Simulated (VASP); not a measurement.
## ZnB2S2: single point with PBE

The system is ZnB2S2, a sheet with vacuum.

```
CELL_PARAMETERS angstrom
3.61773 0.00000 0.00000
-1.80886 3.13304 0.00000
0.00000 0.00000 31.78663
ATOMIC_POSITIONS crystal
Zn 0.00000 0.00000 0.24735
B 0.33333 0.66667 0.22491
B 0.66667 0.33333 0.22491
S 0.33333 0.66667 0.35727
S 0.66667 0.33333 0.35727
```

| Property | Result |
| --- | --- |
| Program | VASP 6.6.1 |
| Task | single point |
| Functional | PBE |
| Potentials or basis | VASP PAW PBE potentials, release 64 (Zn, B, S) |
| Cutoff | 520 eV |
| k mesh | 12 × 12 × 1 |
| Occupations | gaussian, width 0.1 eV |
| Spin | no spin polarisation |
| Dipole correction | yes |
| k mesh for the DOS | 18 × 18 × 1 |
| Occupations for the DOS | tetrahedron |
| Further INCAR settings | ALGO = Normal; EDIFF = 1e-07 |

* Valence electrons inside the program's atomic spheres: Zn 10.88; B 1.58; S 3.65

Levels at points of the mesh, in eV from the Fermi level:
```csv
k point,band 12,band 13,band 14,band 15,band 16,band 17,band 18,band 19
"(0.00, 0.00, 0.00)",-3.34,-0.50,-0.50,-0.46,-0.46,1.78,2.23,2.34
"(0.50, 0.00, 0.00)",-3.57,-3.25,-2.31,-0.55,0.31,1.50,4.38,4.42
```

Wall time 4.3 min on 1 thread of Intel(R) Xeon(R) 6975P-C (Granite Rapids), on a shared host, peak memory 0.59 GiB.
